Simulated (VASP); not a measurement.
# Ti2Be (R-3m) in VASP: a series of runs

Ti2Be is run at these levels: PBE; tasks: single point, relaxation of cell and atoms.

Program: VASP 6.6.1. These are calculated values, not measurements. Logs are shortened: lines on timing, memory, paths and dates and some standing lists are left out, and cuts for length are marked.

## 1. The cell of the first run

The structure is trigonal, space group R-3m (No. 166). Conventional cell: a = 3.072 Å, b = 3.072 Å, c = 13.916 Å, α = 90.00°, β = 90.00°, γ = 120.00°. Within 2.8 Å of Ti (site symmetry 3m) lie 3 Be at 2.12 Å. Within 2.8 Å of Be (site symmetry -3m) lie 6 Ti at 2.12 Å.

## 2. Single point, PBE

Contents of INCAR:

```
PREC = Accurate
ENCUT = 600
EDIFF = 1E-6
ISMEAR = 0
SIGMA = 0.1
LREAL = False
LASPH = True
NELM = 120
ALGO = Normal
ISIF = 2
LWAVE = False
LCHARG = True
GGA = PE
LELF = True
LVHAR = True
NBANDS = 20
GGA_COMPAT = False
```

Contents of KPOINTS:

```
Automatic mesh
0
Gamma
  6 6 6
```

Contents of POSCAR:

```
Ti2Be
1.0
    1.5358923045      0.8867478355      4.6387876607
   -1.5358923045      0.8867478355      4.6387876607
    0.0000000000     -1.7734956709      4.6387876607
Ti Be
2 1
Direct
    0.7500000000      0.7500000000      0.7500000000
    0.2500000000      0.2500000000      0.2500000000
    0.0000000000      0.0000000000      0.0000000000
```

Potentials or basis: VASP PAW PBE potentials, release 64 (Ti_sv, Be).

Launch:

```sh
> cat potpaw_PBE.64/Ti_sv/POTCAR potpaw_PBE.64/Be/POTCAR > POTCAR
> mpirun -np 1 vasp_std > vasp.out
```

OUTCAR:

```text
PREC = Accurate
   ENCUT = 600
   EDIFF = 1E-6
   ISMEAR = 0
   LREAL = False
   LASPH = True
   NELM = 120
   ISIF = 2
   GGA = PE

 ion  position               nearest neighbor table
   1  0.750  0.750  0.750-   3 2.12   3 2.12   3 2.12   2 2.92   2 2.92   2 2.92   2 2.92   2 2.92
                             2 2.92
   2  0.250  0.250  0.250-   3 2.12   3 2.12   3 2.12   1 2.92   1 2.92   1 2.92   1 2.92   1 2.92
                             1 2.92
   3  0.000  0.000  0.000-   1 2.12   1 2.12   2 2.12   2 2.12   1 2.12   2 2.12

  LATTYP: Found a trigonal (rhomboedric) cell.
 ALAT       =     4.9662498785
 COS(alpha) =     0.8087090652

  Lattice vectors:

 A1 = (   1.5358923045,   0.8867478355,   4.6387876607)
 A2 = (  -1.5358923045,   0.8867478355,   4.6387876607)
 A3 = (   0.0000000000,  -1.7734956709,   4.6387876607)

Analysis of symmetry for initial positions (statically):
=====================================================================
 Subroutine PRICEL returns:
 Original cell was already a primitive cell.

 Routine SETGRP: Setting up the symmetry group for a
 trigonal (rhombohedral) supercell.

 Subroutine GETGRP returns: Found 12 space group operations
 (whereof 12 operations were pure point group operations)
 out of a pool of 12 trial point group operations.

The static configuration has the point symmetry D_3d.

Analysis of symmetry for dynamics (positions and initial velocities):
=====================================================================
 Subroutine PRICEL returns:
 Original cell was already a primitive cell.

 Routine SETGRP: Setting up the symmetry group for a
 trigonal (rhombohedral) supercell.

 Subroutine GETGRP returns: Found 12 space group operations
 (whereof 12 operations were pure point group operations)
 out of a pool of 12 trial point group operations.

The dynamic configuration has the point symmetry D_3d.

 Subroutine INISYM returns: Found 12 space group operations
 (whereof 12 operations are pure point group operations),
 and found     1 'primitive' translations

----------------------------------------------------------------------------------------

                                     Primitive cell

  volume of cell :      37.9068

  direct lattice vectors                    reciprocal lattice vectors
     1.535892304  0.886747836  4.638787661     0.325543659  0.187952719  0.071857855
    -1.535892304  0.886747836  4.638787661    -0.325543659  0.187952719  0.071857855
     0.000000000 -1.773495671  4.638787661     0.000000000 -0.375905438  0.071857855

  length of vectors
     4.966249879  4.966249879  4.966249879     0.382711967  0.382711967  0.382711967

  position of ions in fractional coordinates (direct lattice)
     0.750000000  0.750000000  0.750000000
     0.250000000  0.250000000  0.250000000
     0.000000000  0.000000000  0.000000000

  ion indices of the primitive-cell ions
   primitive index   ion index
                 1           1
                 2           2
                 3           3

----------------------------------------------------------------------------------------

 KPOINTS: Automatic mesh

Automatic generation of k-mesh.
 Grid dimensions read from file:
 generate k-points for:    6    6    6

 Generating k-lattice:

  Cartesian coordinates                     Fractional coordinates (reciprocal lattice)
     0.054257276  0.031325453  0.011976309     0.166666667 -0.000000000  0.000000000
    -0.054257276  0.031325453  0.011976309    -0.000000000  0.166666667  0.000000000
     0.000000000 -0.062650906  0.011976309     0.000000000  0.000000000  0.166666667

  Length of vectors
     0.063785328  0.063785328  0.063785328

  Shift w.r.t. Gamma in fractional coordinates (k-lattice)
     0.000000000  0.000000000  0.000000000

 Subroutine IBZKPT returns following result:
 ===========================================

 Found     32 irreducible k-points:

 Following reciprocal coordinates:
            Coordinates               Weight
  0.000000  0.000000  0.000000      1.000000
  0.166667  0.000000  0.000000      6.000000
  0.333333  0.000000  0.000000      6.000000
  0.500000  0.000000  0.000000      3.000000
  0.166667  0.166667  0.000000      6.000000
  0.333333  0.166667  0.000000     12.000000
[... 16 lines left out ...]
  0.500000  0.500000  0.166667      6.000000
 -0.333333  0.500000  0.166667     12.000000
 [... further k-points ...]
   k-points           NKPTS =     32   k-points in BZ     NKDIM =     32   number of bands    NBANDS=     20
   number of dos      NEDOS =    301   number of ions     NIONS =      3
   total plane-waves  NPLWV =  64000
   dimension x,y,z NGX =    40 NGY =   40 NGZ =   40
   dimension x,y,z NGXF=    80 NGYF=   80 NGZF=   80
   ions per type =               2   1
   NGX,Y,Z   is equivalent  to a cutoff of  13.39, 13.39, 13.39 a.u.
   NGXF,Y,Z  is equivalent  to a cutoff of  26.78, 26.78, 26.78 a.u.
 SYSTEM =  unknown system
   PREC   = accura    normal or accurate (medium, high low for compatibility)
   ISTART =      0    job   : 0-new  1-cont  2-samecut
   ICHARG =      2    charge: 1-file 2-atom 10-const
   ISPIN  =      1    spin polarized calculation?
   LNONCOLLINEAR =      F non collinear calculations
   LSORBIT =      F    spin-orbit coupling
   LASPH  =      T    aspherical Exc in radial PAW
   ENCUT  =  600.0 eV  44.10 Ry    6.64 a.u.   9.92  9.92  9.92*2*pi/ulx,y,z
   NELM   =    120;   NELMIN=  2; NELMDL= -5     # of ELM steps
   EDIFF  = 0.1E-05   stopping-criterion for ELM
   LREAL  =      F    real-space projection
   EDIFFG = 0.1E-04   stopping-criterion for IOM
   NSW    =      0    number of steps for IOM
   IBRION =     -1    ionic relax: 0-MD 1-quasi-New 2-CG
   NFREE  =      0    steps in history (QN), initial steepest desc. (CG)
   ISIF   =      2    stress and relaxation
   ISYM   =      2    0-nonsym 1-usesym 2-fastsym
   POTIM  = 0.5000    time-step for ionic-motion
   TEBEG  =    0.0;   TEEND  =   0.0 temperature during run
   PSTRESS=    0.0 pullay stress
   NELECT =      26.0000    total number of electrons
   NUPDOWN=      -1.0000    fix difference up-down
   EMIN   =  10.00;   EMAX   =-10.00  energy-range for DOS
   EFERMI =   0.00;   METHOD = LEGACY
   ISMEAR =     0;   SIGMA  =   0.10  broadening in eV -4-tet -1-fermi 0-gaus
   EFERMI_NEDOS =   21; number of points for ismear=-14 and -15
   IALGO  =     38    algorithm
   IMIX   =      4    mixing-type and parameters
     AMIX     =   0.40;   BMIX     =  1.00
     AMIX_MAG =   1.60;   BMIX_MAG =  1.00
  volume/ion in A,a.u.               =      12.64        85.27
  Fermi-wavevector in a.u.,A,eV,Ry     =   1.443756  2.728303 28.360402  2.084431
  Thomas-Fermi vector in A             =   2.562128
   LORBIT       =      0    0 simple, 1 ext, 2 COOP (PROOUT), +10 PAW based schemes
   GGA     = PE    functional components
   LHFCALC =     F    Hartree Fock is set to
   AEXX    =    0.0000 exact exchange contribution
   IVDW    =     0    specifies the selected vdW correction
   LEPSILON=     F    determine dielectric tensor
   LRPA    =     F    only Hartree local field effects (RPA)
 non-spin polarized calculation
 Gauss-broadening in eV      SIGMA  =   0.10
  energy-cutoff  :      600.00
  volume of cell :       37.91
 maximum number of plane-waves:      1278
   NGX = 19   NGY = 19   NGZ = 19

 number of electron      25.9999999 magnetization

 Free energy of the ion-electron system (eV)
  ---------------------------------------------------
  ext. energy  EPLUGINS =         0.00000000
  ---------------------------------------------------
  free energy    TOTEN  =       -16.84288003 eV

  energy without entropy =      -16.80951092  energy(sigma->0) =      -16.82619548

 E-fermi :   8.4219     XC(G=0): -11.7938

 val. band max:        8.4066986218   @ k =  -0.1667   0.5000   0.1667
 cond. band min:       8.4477572807   @ k =  -0.1667   0.3333   0.1667
 fundamental gap:      0.0410586589
 Fermi energy:         8.4219351080

 k-point     1 :       0.0000    0.0000    0.0000
  band No.  band energies     occupation
      1     -47.6055      2.00000
      2     -47.4846      2.00000
      3     -24.2161      2.00000
      4     -23.6938      2.00000
      5     -23.6938      2.00000
      6     -23.5921      2.00000
[... 12 lines left out ...]
     19      12.3081      0.00000
     20      12.3081      0.00000

 k-point     2 :       0.1667    0.0000    0.0000
  band No.  band energies     occupation
      1     -47.5866      2.00000
      2     -47.4815      2.00000
      3     -24.1641      2.00000
      4     -23.7724      2.00000
      5     -23.7077      2.00000
      6     -23.6839      2.00000
[... 12 lines left out ...]
     19      12.1005      0.00000
     20      13.1486      0.00000

 k-point     3 :       0.3333    0.0000    0.0000
  band No.  band energies     occupation
      1     -47.5426      2.00000
      2     -47.4815      2.00000
      3     -24.0285      2.00000
      4     -23.9215      2.00000
      5     -23.8692      2.00000
      6     -23.7309      2.00000
[... 12 lines left out ...]
     19      11.8643      0.00000
     20      13.8256      0.00000

 k-point     4 :       0.5000    0.0000    0.0000
  band No.  band energies     occupation
      1     -47.5027      2.00000
      2     -47.4993      2.00000
      3     -23.9793      2.00000
      4     -23.9793      2.00000
      5     -23.8647      2.00000
      6     -23.8460      2.00000
[... 12 lines left out ...]
     19      12.4775      0.00000
     20      13.3202      0.00000

 k-point     5 :       0.1667    0.1667    0.0000
  band No.  band energies     occupation
      1     -47.5846      2.00000
      2     -47.4835      2.00000
      3     -24.1596      2.00000
      4     -23.7472      2.00000
      5     -23.7263      2.00000
      6     -23.7247      2.00000
[... 12 lines left out ...]
     19      12.3951      0.00000
     20      12.7259      0.00000
[... 353 lines left out ...]
      6     -23.7859      2.00000
[... 12 lines left out ...]
     19      12.4567      0.00000
     20      13.3725      0.00000

 k-point    22 :      -0.1667    0.3333    0.1667
  band No.  band energies     occupation
      1     -47.5214      2.00000
      2     -47.4805      2.00000
      3     -24.0614      2.00000
      4     -24.0158      2.00000
      5     -23.8574      2.00000
      6     -23.7835      2.00000
[... 12 lines left out ...]
     19      12.5733      0.00000
     20      14.0273      0.00000

 k-point    23 :       0.5000    0.5000    0.1667
  band No.  band energies     occupation
      1     -47.5299      2.00000
      2     -47.4943      2.00000
      3     -24.0816      2.00000
      4     -24.0456      2.00000
      5     -23.7837      2.00000
      6     -23.7231      2.00000
[... 12 lines left out ...]
     19      12.2697      0.00000
     20      12.2803      0.00000

 k-point    24 :      -0.3333    0.5000    0.1667
  band No.  band energies     occupation
      1     -47.5113      2.00000
      2     -47.4906      2.00000
      3     -24.0882      2.00000
      4     -24.0783      2.00000
      5     -23.8315      2.00000
      6     -23.7300      2.00000
[... 12 lines left out ...]
     19      12.3481      0.00000
     20      13.0533      0.00000

 [... further k-points ...]
[... 5 lines left out ...]
  --------------------------------------------------------------------------------------
  -------------------------------------------------------------------------------------
  Total        8.9430705      8.9430705      9.8357320     -0.0000000      0.0000000      0.0000000
  in kB      377.9902446    377.9902446    415.7197184     -0.0000000      0.0000000      0.0000000
  external PRESSURE =     390.5667358 kB  Pullay stress =       0.0000000 kB

 VOLUME and BASIS-vectors are now :
 -----------------------------------------------------------------------------
  energy-cutoff  :      600.00
  volume of cell :       37.91
      direct lattice vectors                 reciprocal lattice vectors
     1.535892304  0.886747836  4.638787661     0.325543659  0.187952719  0.071857855
    -1.535892304  0.886747836  4.638787661    -0.325543659  0.187952719  0.071857855
     0.000000000 -1.773495671  4.638787661     0.000000000 -0.375905438  0.071857855

 POSITION                                       TOTAL-FORCE (eV/Angst)
 -----------------------------------------------------------------------------------
      0.00000      0.00000     10.43727         0.000000      0.000000      4.324288
      0.00000      0.00000      3.47909         0.000000     -0.000000     -4.324288
      0.00000      0.00000      0.00000         0.000000     -0.000000      0.000000
 -----------------------------------------------------------------------------------
    total drift:                               -0.000000      0.000000      0.000000

  FREE ENERGIE OF THE ION-ELECTRON SYSTEM (eV)
  ---------------------------------------------------
  free  energy   TOTEN  =       -16.8428800336 eV

  energy  without entropy=      -16.8095109226  energy(sigma->0) =      -16.82619548
```

It took 1.7 min on 1 thread of AMD EPYC (Zen 3), shared host; peak memory 0.21 GiB.

Results:

```
Free energy            : -16.8429 eV
Pressure               : 39.1 GPa
Largest force          : 4.324 eV/Å
Band gap on the k mesh : zero (bands 13 and 14 overlap by 0.86 eV)
```

Forces in eV/Å, atoms in the order of the input:
```
Ti   0.000  0.000  4.324
Ti   0.000  0.000 -4.324
Be   0.000  0.000  0.000
```

Caveat: the k points lie up to 0.40 Å⁻¹ apart, too coarse for converged energies and pressures of a metal; forces of over 1 eV/Å act on the atoms, so gaps and moduli don't describe the material at rest.

## 3. Single point, PBE

This run uses another cell than the first one, of 15.09 Å³/atom.

Contents of INCAR:

```
SYSTEM = Ti2Be
  PREC = Accurate
  ENCUT = 520
  EDIFF = 1E-7
  ISMEAR = 0
  SIGMA = 0.1
  LREAL = .FALSE.
  LASPH = .TRUE.
  NELM = 60
  ALGO = Normal
  ISIF = 2
  LWAVE = .FALSE.
  LCHARG = .TRUE.
  GGA = PE
  LELF = .TRUE.
  LVHAR = .TRUE.
  NBANDS = 20
```

Contents of KPOINTS:

```
regular mesh
0
G
  6 6 6
  0 0 0
```

Contents of POSCAR:

```
Ti2Be
1.0
    1.4521125758      0.8383775866      6.1978919205
   -1.4521125758      0.8383775866      6.1978919205
    0.0000000000     -1.6767551731      6.1978919205
Ti Be
2 1
Direct
    0.7729234045      0.7729234045      0.7729234045
    0.2270765955      0.2270765955      0.2270765955
    0.0000000000      0.0000000000      0.0000000000
```

Potentials or basis: VASP PAW PBE potentials, release 64 (Ti_sv, Be).

Launch:

```sh
> cat potpaw_PBE.64/Ti_sv/POTCAR potpaw_PBE.64/Be/POTCAR > POTCAR
> mpirun -np 1 vasp_std > vasp.out
```

Wall time 3 min (1 thread of Oxide Virtual Turin-like, shared host); peak memory 0.29 GiB.

It converged, with:

| Item | Value |
| --- | --- |
| Free energy | -18.9543 eV |
| Pressure | -0.2 GPa |
| Largest force | 0.008 eV/Å |
| Band gap on the k mesh | zero (bands 13 and 14 overlap by 1.44 eV) |

Forces on the atoms (eV/Å):
```
Ti   0.000  0.000  0.008
Ti   0.000  0.000 -0.008
Be   0.000  0.000  0.000
```

Stress tensor (GPa, compression positive):
```
-0.26  0.00  0.00
 0.00 -0.26  0.00
 0.00  0.00 -0.11
```

Levels at points of the mesh, in eV from the Fermi level:
| k point | band 9 | band 10 | band 11 | band 12 | band 13 | band 14 | band 15 | band 16 | band 17 | band 18 |
| --- | --- | --- | --- | --- | --- | --- | --- | --- | --- | --- |
| (0.00, 0.00, 0.00) | -7.05 | -3.68 | -3.03 | 0.18 | 0.71 | 0.79 | 0.79 | 1.03 | 1.03 | 2.25 |
| (0.50, 0.00, 0.00) | -2.65 | -2.35 | -2.34 | -1.74 | -1.14 | 0.68 | 1.09 | 1.12 | 2.26 | 3.57 |
| (0.50, 0.50, 0.00) | -3.18 | -2.90 | -1.59 | -1.37 | -0.40 | 0.51 | 0.85 | 1.20 | 2.23 | 2.81 |
| (0.50, 0.50, 0.50) | -6.42 | -5.42 | -2.06 | 0.58 | 0.86 | 0.86 | 0.87 | 1.04 | 1.04 | 2.17 |

Caveat: the k points lie up to 0.42 Å⁻¹ apart, too coarse for converged energies and pressures of a metal.

## 4. Relaxation of cell and atoms, PBE

Contents of INCAR:

```
PREC = Accurate ; ENCUT = 600
EDIFF = 1E-6 ; ISMEAR = 0
SIGMA = 0.1 ; LREAL = F
LASPH = T ; NELM = 80
ALGO = Normal ; ISIF = 3
LWAVE = F ; LCHARG = F
GGA = PE ; IBRION = 2
NSW = 90 ; EDIFFG = -0.04
```

Contents of KPOINTS:

```
regular mesh
0
Gamma
  6 6 6
```

Contents of POSCAR:

```
Ti2Be
1.0
    1.5358923045      0.8867478355      4.6387876607
   -1.5358923045      0.8867478355      4.6387876607
    0.0000000000     -1.7734956709      4.6387876607
Ti Be
2 1
Direct
    0.7500000000      0.7500000000      0.7500000000
    0.2500000000      0.2500000000      0.2500000000
    0.0000000000      0.0000000000      0.0000000000
```

Launch:

```sh
> cat potpaw_PBE.64/Ti_sv/POTCAR potpaw_PBE.64/Be/POTCAR > POTCAR
> mpirun -np 1 vasp_std > vasp.out
```

Run time: 27 min. Hardware: 1 thread of Oxide Virtual Turin-like, shared host; peak memory 0.21 GiB.

Results (log left out):

```yaml
Free_energy: -18.9383 eV
Relaxed_volume: 15.04 Å³/atom
Relaxed_cell: a = 6.396 Å, b = 6.396 Å, c = 6.396 Å, α = 26.26°, β = 26.26°, γ = 26.26°
Space_group_after_relaxing_to_0.1_Å: R-3m (No. 166)
Energy_gained_by_relaxing: 698.5 meV/atom
Ionic_steps: 17
Pressure_after_relaxing: 0.0 GPa
Largest_force_after_relaxing: 0.021 eV/Å
Band_gap_on_the_k_mesh: zero (bands 13 and 14 overlap by 1.44 eV)
```

Forces in eV/Å, atoms in the order of the input:
```
Ti   0.000  0.000 -0.021
Ti   0.000  0.000  0.021
Be   0.000  0.000  0.000
```

Stress tensor (GPa, compression positive):
```
-0.04  0.00  0.00
 0.00 -0.04  0.00
 0.00  0.00  0.05
```

Step by step:
| step | energy change (eV) | largest force (eV/Å) | pressure (GPa) | volume (Å³) |
| --- | --- | --- | --- | --- |
| 1 | 0.0000 | 4.3254 | 39.09 | 37.91 |
| 2 | -0.9992 | 0.1167 | -15.31 | 57.46 |
| 3 | -1.5375 | 0.8711 | -4.24 | 48.55 |
| 4 | -1.5390 | 0.9335 | -3.56 | 48.21 |
| 5 | -1.5389 | 0.9750 | -3.08 | 47.99 |
| 6 | -1.7086 | 0.5457 | -1.65 | 46.66 |
| 7 | -1.8431 | 0.0728 | 1.97 | 44.66 |
| 8 | -1.8597 | 0.3242 | 4.48 | 43.67 |
| 9 | -1.9933 | 0.1557 | 0.34 | 45.13 |
| 10 | -2.0279 | 0.0368 | -6.05 | 48.08 |
| 11 | -2.0628 | 0.0753 | -3.49 | 46.76 |
| 12 | -2.0884 | 0.0503 | 0.17 | 45.09 |
| 13 | -2.0931 | 0.0519 | -0.94 | 45.54 |
| 14 | -2.0931 | 0.0523 | -1.00 | 45.57 |
| 15 | -2.0950 | 0.0580 | 0.24 | 45.06 |
| 16 | -2.0951 | 0.0571 | -0.04 | 45.17 |
| 17 | -2.0954 | 0.0213 | -0.01 | 45.13 |

Final structure:
```cif
data_structure
_symmetry_space_group_name_H-M 'P 1'
_symmetry_Int_Tables_number 1
_cell_length_a 6.3962
_cell_length_b 6.3962
_cell_length_c 6.3962
_cell_angle_alpha 26.257
_cell_angle_beta 26.257
_cell_angle_gamma 26.257
_cell_volume 45.13
loop_
_atom_site_label
_atom_site_type_symbol
_atom_site_fract_x
_atom_site_fract_y
_atom_site_fract_z
_atom_site_occupancy
Ti1 Ti 0.77296 0.77296 0.77296 1
Ti2 Ti 0.22704 0.22704 0.22704 1
Be1 Be 0.00000 0.00000 0.00000 1
```

Levels at points of the mesh, in eV from the Fermi level:
| k point | band 10 | band 11 | band 12 | band 13 | band 14 | band 15 | band 16 | band 17 |
| --- | --- | --- | --- | --- | --- | --- | --- | --- |
| (0.00, 0.00, 0.00) | -3.66 | -3.00 | 0.21 | 0.75 | 0.79 | 0.79 | 1.03 | 1.03 |
| (0.50, 0.00, 0.00) | -2.35 | -2.35 | -1.73 | -1.14 | 0.70 | 1.10 | 1.11 | 2.26 |
| (0.50, 0.50, 0.00) | -2.91 | -1.59 | -1.36 | -0.40 | 0.53 | 0.83 | 1.22 | 3.57 |
| (0.50, 0.50, 0.50) | -5.41 | -2.05 | 0.63 | 0.86 | 0.86 | 0.91 | 1.04 | 1.04 |

Caveat: the k points lie up to 0.42 Å⁻¹ apart in the final cell, too coarse for converged energies and pressures of a metal; the volume moved by over 15 % at a fixed basis, so the end points are rough.

## 5. Overview

| task | cell | cutoff (eV) | gap on the mesh (eV) | pressure (GPa) | largest force (eV/Å) |
| --- | --- | --- | --- | --- | --- |
| single point | a = 4.966 Å, angles 36.0°, 3 atoms, atomic positions A | 600 | none | 39.1 | 4.32 |
| single point | a = 6.421 Å, angles 26.1°, 3 atoms, atomic positions B | 520 | none | -0.2 | 0.01 |
| relaxation of cell and atoms | relaxed from a = 4.966 Å, angles 36.0°, 3 atoms, atomic positions A | 600 | none | 0.0 | 0.02 |

Alike in all rows: level PBE; potentials or basis VASP PAW PBE potentials, release 64 (Ti_sv, Be); no spin polarisation; k mesh 6 × 6 × 6; smearing gaussian 0.1 eV.

Caveats: all runs use coarse meshes; forces of over 1 eV/Å act on the atoms, so gaps and moduli don't describe the material at rest (at least some runs); the volume moved by over 15 % at a fixed basis, so the end points are rough (at least some runs).

Absolute energies hang on the potentials; compare differences alone.

The gap in the log of VASP goes by the Fermi energy; the results here count the filled bands.